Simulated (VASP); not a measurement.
# Si2Mo in VASP: further runs

The runs below take Si2Mo through single point, with PBEsol.

All numbers are computed with VASP 6.6.1; they aren't measurements. Logs are shortened: lines on timing, memory, paths and dates and some standing lists are left out, and cuts for length are marked.

**1. The cell of the first run**

Symmetry: I4/mmm, No. 139, tetragonal system. The conventional cell has a = 3.136 Å, b = 3.136 Å, c = 7.861 Å, α = 90.00°, β = 90.00°, γ = 90.00°. Si (site symmetry 4mm) has 9 Si at 2.57 to 3.14 Å and 5 Mo at 2.58 to 2.62 Å within 3.4 Å. Within 3.4 Å of Mo (site symmetry 4/mmm) lie 10 Si at 2.58 to 2.62 Å and 4 Mo at 3.14 Å.

**2. Single point, PBEsol (equal xx and yy strain of -2 %)**

INCAR reads:

```
SYSTEM = Si2Mo
  ALGO = Normal
  EDIFF = 1E-6
  ENCUT = 520
  GGA = PS
  ISIF = 2
  ISMEAR = -1
  ISYM = 0
  LASPH = .TRUE.
  LCHARG = .FALSE.
  LREAL = .FALSE.
  LWAVE = .FALSE.
  NBANDS = 18
  NELM = 80
  PREC = Accurate
  SIGMA = 0.03
```

KPOINTS reads:

```
k-points
0
G
  12 12 16
  0 0 0
```

POSCAR reads:

```
Si2Mo
1.0
   -1.5680000000      1.5680000000      3.9305000000
    1.5680000000     -1.5680000000      3.9305000000
    1.5680000000      1.5680000000     -3.9305000000
Si Mo
2 1
Direct
    0.3330000000      0.3330000000      0.0000000000
    0.6670000000      0.6670000000      0.0000000000
    0.0000000000      0.0000000000      0.0000000000
```

Potentials or basis: VASP PAW PBE potentials, release 64 (Si, Mo_sv).

Launch:

```console
> cat potpaw_PBE.64/Si/POTCAR potpaw_PBE.64/Mo_sv/POTCAR > POTCAR
> mpirun -np 1 vasp_std > vasp.out
```

OUTCAR:

```text
SYSTEM = Si2Mo
   EDIFF = 1E-6
   ENCUT = 520
   GGA = PS
   ISIF = 2
   ISMEAR = -1
   ISYM = 0
   LASPH = .TRUE.
   LREAL = .FALSE.
   NELM = 80
   PREC = Accurate

 ion  position               nearest neighbor table
   1  0.333  0.333  0.000-   2 2.57   2 2.57   2 2.57   2 2.57   3 2.58   3 2.58   3 2.58   3 2.58
                             3 2.62   2 2.63
   2  0.667  0.667  0.000-   1 2.57   1 2.57   1 2.57   1 2.57   3 2.58   3 2.58   3 2.58   3 2.58
                             3 2.62   1 2.63
   3  0.000  0.000  0.000-   2 2.58   1 2.58   2 2.58   1 2.58   2 2.58   1 2.58   1 2.58   2 2.58
                             1 2.62   2 2.62

IMPORTANT INFORMATION: All symmetrisations will be switched off!
NOSYMM: (Re-)initialisation of all symmetry stuff for point group C_1.

----------------------------------------------------------------------------------------

                                     Primitive cell

  volume of cell :      38.6545

  direct lattice vectors                    reciprocal lattice vectors
    -1.568000000  1.568000000  3.930500000     0.000000000  0.318877551  0.127210279
     1.568000000 -1.568000000  3.930500000     0.318877551  0.000000000  0.127210279
     1.568000000  1.568000000 -3.930500000     0.318877551  0.318877551  0.000000000

  length of vectors
     4.512879153  4.512879153  4.512879153     0.343315231  0.343315231  0.450960957

  position of ions in fractional coordinates (direct lattice)
     0.333000000  0.333000000  0.000000000
     0.667000000  0.667000000  0.000000000
     0.000000000  0.000000000  0.000000000

  ion indices of the primitive-cell ions
   primitive index   ion index
                 1           1
                 2           2
                 3           3

----------------------------------------------------------------------------------------

 KPOINTS: k-points

Automatic generation of k-mesh.
 Grid dimensions read from file:
 generate k-points for:   12   12   16

 Generating k-lattice:

  Cartesian coordinates                     Fractional coordinates (reciprocal lattice)
     0.000000000  0.026573129  0.010600857     0.083333333  0.000000000  0.000000000
     0.026573129  0.000000000  0.010600857     0.000000000  0.083333333  0.000000000
     0.019929847  0.019929847  0.000000000     0.000000000  0.000000000  0.062500000

  Length of vectors
     0.028609603  0.028609603  0.028185060

  Shift w.r.t. Gamma in fractional coordinates (k-lattice)
     0.000000000  0.000000000  0.000000000

 -----------------------------------------------------------------------------
|                                                                             |
|           W    W    AA    RRRRR   N    N  II  N    N   GGGG   !!!           |
|           W    W   A  A   R    R  NN   N  II  NN   N  G    G  !!!           |
|           W    W  A    A  R    R  N N  N  II  N N  N  G       !!!           |
|           W WW W  AAAAAA  RRRRR   N  N N  II  N  N N  G  GGG   !            |
|           WW  WW  A    A  R   R   N   NN  II  N   NN  G    G                |
|           W    W  A    A  R    R  N    N  II  N    N   GGGG   !!!           |
|                                                                             |
|     Your reciprocal lattice and k-lattice belong to different lattice       |
|     classes:                                                                |
|                                                                             |
|        The reciprocal lattice is body-centered tetragonal,                  |
|        whereas your k-lattice is base-centered monoclinic.                  |
|                                                                             |
|     Results are often still useful ...                                      |
|                                                                             |
 -----------------------------------------------------------------------------

 WARNING: IBZKPT: internal override: KBLOWUP is changed to .FALSE.
      ... skipping the blow-up phase ...

 Subroutine IBZKPT returns following result:
 ===========================================

 Found   1156 irreducible k-points:

 Following reciprocal coordinates:
            Coordinates               Weight
  0.000000  0.000000  0.000000      1.000000
  0.083333  0.000000 -0.000000      2.000000
  0.166667  0.000000 -0.000000      2.000000
  0.250000  0.000000 -0.000000      2.000000
  0.333333  0.000000 -0.000000      2.000000
  0.416667  0.000000 -0.000000      2.000000
[... 16 lines left out ...]
  0.250000  0.166667  0.000000      2.000000
  0.333333  0.166667  0.000000      2.000000
 [... further k-points ...]
   k-points           NKPTS =   1156   k-points in BZ     NKDIM =   1156   number of bands    NBANDS=     18
   number of dos      NEDOS =    301   number of ions     NIONS =      3
   total plane-waves  NPLWV =  46656
   dimension x,y,z NGX =    36 NGY =   36 NGZ =   36
   dimension x,y,z NGXF=    72 NGYF=   72 NGZF=   72
   ions per type =               2   1
   NGX,Y,Z   is equivalent  to a cutoff of  13.26, 13.26, 13.26 a.u.
   NGXF,Y,Z  is equivalent  to a cutoff of  26.52, 26.52, 26.52 a.u.
 SYSTEM =  Si2Mo
   PREC   = accura    normal or accurate (medium, high low for compatibility)
   ISTART =      0    job   : 0-new  1-cont  2-samecut
   ICHARG =      2    charge: 1-file 2-atom 10-const
   ISPIN  =      1    spin polarized calculation?
   LNONCOLLINEAR =      F non collinear calculations
   LSORBIT =      F    spin-orbit coupling
   LASPH  =      T    aspherical Exc in radial PAW
   ENCUT  =  520.0 eV  38.22 Ry    6.18 a.u.   8.39  8.39  8.39*2*pi/ulx,y,z
   NELM   =     80;   NELMIN=  2; NELMDL= -5     # of ELM steps
   EDIFF  = 0.1E-05   stopping-criterion for ELM
   LREAL  =      F    real-space projection
   EDIFFG = 0.1E-04   stopping-criterion for IOM
   NSW    =      0    number of steps for IOM
   IBRION =     -1    ionic relax: 0-MD 1-quasi-New 2-CG
   NFREE  =      0    steps in history (QN), initial steepest desc. (CG)
   ISIF   =      2    stress and relaxation
   ISYM   =      0    0-nonsym 1-usesym 2-fastsym
   POTIM  = 0.5000    time-step for ionic-motion
   TEBEG  =    0.0;   TEEND  =   0.0 temperature during run
   PSTRESS=    0.0 pullay stress
   NELECT =      22.0000    total number of electrons
   NUPDOWN=      -1.0000    fix difference up-down
   EMIN   =  10.00;   EMAX   =-10.00  energy-range for DOS
   EFERMI =   0.00;   METHOD = LEGACY
   ISMEAR =    -1;   SIGMA  =   0.03  broadening in eV -4-tet -1-fermi 0-gaus
   EFERMI_NEDOS =   21; number of points for ismear=-14 and -15
   IALGO  =     38    algorithm
   IMIX   =      4    mixing-type and parameters
     AMIX     =   0.40;   BMIX     =  1.00
     AMIX_MAG =   1.60;   BMIX_MAG =  1.00
  volume/ion in A,a.u.               =      12.88        86.95
  Fermi-wavevector in a.u.,A,eV,Ry     =   1.356696  2.563783 25.043196  1.840623
  Thomas-Fermi vector in A             =   2.483677
   LORBIT       =      0    0 simple, 1 ext, 2 COOP (PROOUT), +10 PAW based schemes
   GGA     = PS    functional components
   LHFCALC =     F    Hartree Fock is set to
   AEXX    =    0.0000 exact exchange contribution
   IVDW    =     0    specifies the selected vdW correction
   LEPSILON=     F    determine dielectric tensor
   LRPA    =     F    only Hartree local field effects (RPA)
 non-spin polarized calculation
  energy-cutoff  :      520.00
  volume of cell :       38.65
 maximum number of plane-waves:      1068
 NGX is ok and might be reduce to    36

 number of electron      21.9999999 magnetization

 Free energy of the ion-electron system (eV)
  ---------------------------------------------------
  ext. energy  EPLUGINS =         0.00000000
  ---------------------------------------------------
  free energy    TOTEN  =       -25.03577423 eV

  energy without entropy =      -25.03511812  energy(sigma->0) =      -25.03544617

 E-fermi :  12.8655     XC(G=0): -12.7050

 val. band max:       12.8353248635   @ k =   0.5000   0.4167   0.3750
 cond. band min:      12.8816643069   @ k =   0.3333  -0.2500   0.4375
 fundamental gap:      0.0463394434
 Fermi energy:        12.8654616983

 k-point     1 :       0.0000    0.0000    0.0000
  band No.  band energies     occupation
      1     -47.7730      2.00000
      2     -22.0114      2.00000
      3     -21.8576      2.00000
      4     -21.8572      2.00000
      5      -0.9851      2.00000
      6       6.1647      2.00000
[... 10 lines left out ...]
     17      18.0112      0.00000
     18      18.0113      0.00000

 k-point     2 :       0.0833    0.0000   -0.0000
  band No.  band energies     occupation
      1     -47.7713      2.00000
      2     -22.0096      2.00000
      3     -21.8794      2.00000
      4     -21.8553      2.00000
      5      -0.8533      2.00000
      6       6.1847      2.00000
[... 10 lines left out ...]
     17      18.1770      0.00000
     18      18.8078      0.00000

 k-point     3 :       0.1667    0.0000   -0.0000
  band No.  band energies     occupation
      1     -47.7668      2.00000
      2     -22.0047      2.00000
      3     -21.9392      2.00000
      4     -21.8498      2.00000
      5      -0.4655      2.00000
      6       6.1800      2.00000
[... 10 lines left out ...]
     17      19.0195      0.00000
     18      20.3215      0.00000

 k-point     4 :       0.2500    0.0000   -0.0000
  band No.  band energies     occupation
      1     -47.7607      2.00000
      2     -22.0203      2.00000
      3     -21.9975      2.00000
      4     -21.8421      2.00000
      5       0.1569      2.00000
      6       5.8910      2.00000
[... 375 lines left out ...]
      4     -21.9261      2.00000
      5       0.1590      2.00000
      6       5.6927      2.00000
[... 10 lines left out ...]
     17      19.8160      0.00000
     18      20.8524      0.00000

 k-point    23 :       0.2500    0.1667    0.0000
  band No.  band energies     occupation
      1     -47.7546      2.00000
      2     -22.0109      2.00000
      3     -21.9923      2.00000
      4     -21.9211      2.00000
      5       0.7977      2.00000
      6       5.4551      2.00000
[... 10 lines left out ...]
     17      19.8096      0.00000
     18      21.6354      0.00000

 k-point    24 :       0.3333    0.1667    0.0000
  band No.  band energies     occupation
      1     -47.7485      2.00000
      2     -22.0885      2.00000
      3     -21.9851      2.00000
      4     -21.9123      2.00000
      5       1.6057      2.00000
      6       4.9852      2.00000
[... 10 lines left out ...]
     17      20.4772      0.00000
     18      21.5873      0.00000

 [... further k-points ...]

------------------------ aborting loop because EDIFF is reached ----------------------------------------

  FORCE on cell =-STRESS in cart. coord.  units (eV):
  Direction    XX          YY          ZZ          XY          YZ          ZX
  --------------------------------------------------------------------------------------
  -------------------------------------------------------------------------------------
  Total        2.2852851      2.2852851      0.2282514      0.0019691     -0.0019143     -0.0019142
  in kB       94.7220448     94.7220454      9.4607193      0.0816183     -0.0793458     -0.0793404
  external PRESSURE =      66.3016032 kB  Pullay stress =       0.0000000 kB

 VOLUME and BASIS-vectors are now :
 -----------------------------------------------------------------------------
  energy-cutoff  :      520.00
  volume of cell :       38.65
      direct lattice vectors                 reciprocal lattice vectors
    -1.568000000  1.568000000  3.930500000     0.000000000  0.318877551  0.127210279
     1.568000000 -1.568000000  3.930500000     0.318877551  0.000000000  0.127210279
     1.568000000  1.568000000 -3.930500000     0.318877551  0.318877551  0.000000000

 POSITION                                       TOTAL-FORCE (eV/Angst)
 -----------------------------------------------------------------------------------
      0.00000      0.00000      2.61771         0.000488      0.000488      0.263554
      0.00000      0.00000      5.24329        -0.000488     -0.000488     -0.263554
      0.00000      0.00000      0.00000        -0.000000      0.000000      0.000000
 -----------------------------------------------------------------------------------
    total drift:                               -0.000000     -0.000000      0.000000

  FREE ENERGIE OF THE ION-ELECTRON SYSTEM (eV)
  ---------------------------------------------------
  free  energy   TOTEN  =       -25.0357742281 eV

  energy  without entropy=      -25.0351181159  energy(sigma->0) =      -25.03544617
```

Run time: 9.9 min. Hardware: 1 thread of Intel Xeon 6975P-C (Granite Rapids), shared host; peak memory 0.81 GiB.

What came out:

| Item | Value |
| --- | --- |
| Free energy | -25.0358 eV |
| Pressure | 6.6 GPa |
| Largest force | 0.264 eV/Å |
| Band gap on the k mesh | zero (bands 11 and 12 overlap by 0.99 eV) |

Forces on the atoms (eV/Å):
```
Si   0.000  0.000  0.264
Si   0.000  0.000 -0.264
Mo   0.000  0.000  0.000
```

Stress tensor (GPa, compression positive):
```
 9.47  0.01 -0.01
 0.01  9.47 -0.01
-0.01 -0.01  0.95
```

Levels at points of the mesh, in eV from the Fermi level:
| k point | band 8 | band 9 | band 10 | band 11 | band 12 | band 13 | band 14 | band 15 |
| --- | --- | --- | --- | --- | --- | --- | --- | --- |
| (0.00, 0.00, 0.00) | -3.33 | -2.73 | -2.73 | 0.49 | 2.89 | 3.41 | 3.86 | 3.86 |
| (0.50, 0.00, 0.00) | -4.67 | -2.87 | -2.58 | -0.57 | 2.42 | 3.17 | 4.09 | 4.20 |
| (0.00, 0.50, 0.00) | -4.67 | -2.87 | -2.58 | -0.57 | 2.42 | 3.17 | 4.09 | 4.20 |
| (0.50, 0.50, 0.00) | -5.29 | -4.69 | -3.42 | -1.16 | 2.51 | 2.82 | 2.93 | 3.11 |
| (0.00, 0.00, 0.50) | -5.29 | -4.69 | -3.42 | -1.16 | 2.51 | 2.82 | 2.93 | 3.11 |
| (0.50, 0.00, 0.50) | -4.67 | -2.87 | -2.58 | -0.57 | 2.42 | 3.17 | 4.09 | 4.20 |
| (0.00, 0.50, 0.50) | -4.67 | -2.87 | -2.58 | -0.57 | 2.42 | 3.17 | 4.09 | 4.20 |
| (0.50, 0.50, 0.50) | -2.48 | -0.69 | -0.69 | -0.43 | -0.43 | 0.62 | 4.38 | 5.52 |

Caveat: the cell differs from its parent crystal (equal xx and yy strain of -2 %); the stress differs along the axes, from 1 to 9 GPa; the PAW data sets were made with another functional, which shifts forces and pressure a little.

**3. Single point, PBEsol (equal xy, yz and zx shear strains of -2 %)**

INCAR reads:

```
SYSTEM = Si2Mo
PREC = Accurate
ENCUT = 520
EDIFF = 1E-7
ISMEAR = -1
SIGMA = 0.03
LREAL = .FALSE.
LASPH = .TRUE.
NELM = 100
ALGO = Normal
ISIF = 2
LWAVE = .FALSE.
LCHARG = .FALSE.
GGA = PS
NBANDS = 18
```

KPOINTS reads:

```
Automatic mesh
0
G
  12 12 16
  0 0 0
```

POSCAR reads:

```
Si2Mo
1.0
   -1.6553050000      1.5766950000      3.9305000000
    1.5766950000     -1.6553050000      3.9305000000
    1.6233050000      1.6233050000     -3.9625000000
Si Mo
2 1
Direct
    0.3330000000      0.3330000000      0.0000000000
    0.6670000000      0.6670000000      0.0000000000
    0.0000000000      0.0000000000      0.0000000000
```

Potentials or basis: VASP PAW PBE potentials, release 64 (Si, Mo_sv).

Launch:

```console
> cat potpaw_PBE.64/Si/POTCAR potpaw_PBE.64/Mo_sv/POTCAR > POTCAR
> mpirun -np 1 vasp_std > vasp.out
```

It took 9.5 min on 1 thread of Intel Xeon Platinum 8488C (Sapphire Rapids), shared host; peak memory 0.53 GiB.

Results (log left out):

```yaml
Free_energy: -25.0405 eV
Pressure: -2.1 GPa
Largest_force: 0.323 eV/Å
Band_gap_on_the_k_mesh: zero (bands 11 and 12 overlap by 0.96 eV)
```

Forces on the atoms (eV/Å):
```
Si  -0.028 -0.028  0.321
Si   0.028  0.028 -0.321
Mo   0.000  0.000  0.000
```

Stress tensor (GPa, compression positive):
```
-1.61  4.05  4.20
 4.05 -1.61  4.20
 4.20  4.20 -3.01
```

Levels at points of the mesh, in eV from the Fermi level:
```csv
k point,band 9,band 10,band 11,band 12,band 13,band 14
"(0.00, 0.00, 0.00)",-2.82,-2.51,0.38,2.98,3.02,3.62
"(0.50, 0.00, 0.00)",-2.64,-2.46,-0.54,2.20,3.04,3.92
"(0.50, 0.50, 0.00)",-4.62,-3.09,-1.02,2.28,2.62,2.89
"(0.00, 0.00, 0.50)",-4.45,-3.08,-1.28,2.28,2.68,3.04
"(0.50, 0.00, 0.50)",-2.76,-2.52,-0.56,2.26,2.91,4.04
"(0.50, 0.50, 0.50)",-0.73,-0.63,-0.52,-0.45,0.52,4.60
```

Caveat: the cell differs from its parent crystal (equal xy, yz and zx shear strains of -2 %); the PAW data sets were made with another functional, which shifts forces and pressure a little.

**4. Single point, PBEsol (equal xy, yz and zx shear strains of +1 %)**

INCAR reads:

```
PREC = Accurate
ENCUT = 520
EDIFF = 1E-6
ISMEAR = -1
SIGMA = 0.03
LREAL = False
LASPH = True
NELM = 100
ALGO = Normal
ISIF = 2
LWAVE = False
LCHARG = False
GGA = PS
NBANDS = 18
```

KPOINTS reads:

```
Automatic mesh
0
Gamma
  12 12 16
```

POSCAR reads:

```
Si2Mo
1.0
   -1.5723475000      1.6116525000      3.9305000000
    1.6116525000     -1.5723475000      3.9305000000
    1.5883475000      1.5883475000     -3.9145000000
Si Mo
2 1
Direct
    0.3330000000      0.3330000000      0.0000000000
    0.6670000000      0.6670000000      0.0000000000
    0.0000000000      0.0000000000      0.0000000000
```

Launch:

```console
> cat potpaw_PBE.64/Si/POTCAR potpaw_PBE.64/Mo_sv/POTCAR > POTCAR
> mpirun -np 1 vasp_std > vasp.out
```

Wall time 7.8 min (1 thread of Intel Xeon Platinum 8488C (Sapphire Rapids), shared host); peak memory 0.53 GiB.

The run converged. Its results:

```yaml
Free_energy: -25.0641 eV
Pressure: -2.3 GPa
Largest_force: 0.324 eV/Å
Band_gap_on_the_k_mesh: zero (bands 11 and 12 overlap by 0.99 eV)
```

Forces in eV/Å, atoms in the order of the input:
```
Si   0.008  0.008  0.324
Si  -0.008 -0.008 -0.324
Mo   0.000  0.000  0.000
```

Stress tensor (GPa, compression positive):
```
-1.87 -1.89 -1.98
-1.89 -1.87 -1.98
-1.98 -1.98 -3.17
```

Levels at points of the mesh, in eV from the Fermi level:
| k point | band 9 | band 10 | band 11 | band 12 | band 13 | band 14 |
| --- | --- | --- | --- | --- | --- | --- |
| (0.00, 0.00, 0.00) | -2.73 | -2.60 | 0.40 | 3.05 | 3.06 | 3.63 |
| (0.50, 0.00, 0.00) | -2.70 | -2.51 | -0.55 | 2.25 | 2.97 | 4.07 |
| (0.50, 0.50, 0.00) | -4.47 | -3.09 | -1.21 | 2.29 | 2.67 | 3.06 |
| (0.00, 0.00, 0.50) | -4.57 | -3.08 | -1.09 | 2.29 | 2.70 | 2.93 |
| (0.50, 0.00, 0.50) | -2.60 | -2.52 | -0.53 | 2.22 | 3.04 | 3.98 |
| (0.50, 0.50, 0.50) | -0.66 | -0.58 | -0.56 | -0.49 | 0.54 | 4.61 |

Caveat: the cell differs from its parent crystal (equal xy, yz and zx shear strains of +1 %); the PAW data sets were made with another functional, which shifts forces and pressure a little.

**5. Overview**

```tsv
cell	gap on the mesh (eV)	pressure (GPa)	largest force (eV/Å)
a = 4.513 Å, angles 139.3, 139.3, 58.9°, 3 atoms	none	6.6	0.26
a = 4.547, b = 4.547, c = 4.579 Å, angles 138.9, 138.9, 60.3°, 3 atoms	none	-2.1	0.32
a = 4.530, b = 4.530, c = 4.513 Å, angles 138.6, 138.6, 59.6°, 3 atoms	none	-2.3	0.32
```

Alike in all rows: task single point; level PBEsol; potentials or basis VASP PAW PBE potentials, release 64 (Si, Mo_sv); no spin polarisation; k mesh 12 × 12 × 16; cutoff (eV) 520; smearing fermi-dirac 0.03 eV.

Caveats: the PAW data sets were made with another functional, which shifts forces and pressure a little; the stress differs along the axes, from 1 to 9 GPa (at least some runs).

Absolute energies hang on the potentials; compare differences alone.

The gap in the log of VASP goes by the Fermi energy; the results here count the filled bands.